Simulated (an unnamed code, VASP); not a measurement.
**One calculation of HfO2, two programs**

```
O Hf
1.0
     5.12610    0.00000    0.00000
     0.00000    5.20218    0.00000
     0.00000    0.00000   27.74721
O Hf
16 8
Direct
  0.63479 0.24192 0.28832
  0.53613 0.75808 0.29618
  0.18324 0.33582 0.32207
  0.07314 0.83582 0.35672
  0.72025 0.25808 0.38261
  0.62159 0.74192 0.39047
  0.26870 0.16418 0.41636
  0.15860 0.66418 0.45101
  0.80062 0.23829 0.47605
  0.70820 0.75375 0.48735
  0.34568 0.32642 0.50905
  0.24833 0.82698 0.54882
  0.86838 0.27018 0.56851
  0.79745 0.75430 0.58714
  0.40494 0.20037 0.60199
  0.33863 0.69517 0.64908
  0.84450 0.54244 0.33151
  0.41188 0.04244 0.34727
  0.92997 0.95756 0.42581
  0.49734 0.45756 0.44157
  0.02007 0.54477 0.52132
  0.57998 0.04495 0.53574
  0.10940 0.96511 0.61983
  0.64689 0.45328 0.62871
```

Alike in both runs: task single point; functional PBE; dispersion D3(BJ); k mesh 3 × 3 × 1; occupations gaussian, width 0.05 eV; no spin polarisation.

```csv
,VASP,unnamed code
version,VASP 6.6.1,unnamed code
potentials or method,"VASP PAW PBE potentials, release 64 (O, Hf_pv)","scalar-relativistic, plane waves, PAW"
plane-wave cutoff (eV),640,420
valence electrons in the cell,176,304
```

The unnamed code gave:

```
gap on the k mesh at the Fermi level (eV) : none
rms of the force components (eV/Å)        : 0.897
```

**Question.** What did VASP give for the same quantities?

**Answer.** gap on the k mesh at the Fermi level (eV): none; rms of the force components (eV/Å): 0.907.

A gap of «none» marks a metal or a gap that the smearing closes. VASP's potentials hold 176 valence electrons a cell and the unnamed code's 304, so a difference there can come from the potentials and not from the codes.

The k mesh is coarse, so the values compare programs but aren't converged. Neither program's run includes spin-orbit coupling.

Run times:

- unnamed code: 19 s of wall time on 8 threads of an Intel Xeon Platinum 8259CL (Skylake/Cascade Lake), started by `dft run input.yaml --threads 8 --pin off --max-ram 20480MiB --backend cpu --events-out ev --progress --plain --runs-dir out`.

Each time is that of a single run on a host shared with other jobs, which can slow it. A run may also have computed things that aren't shown. The unnamed code was a development build. These times show the scale of the cost.
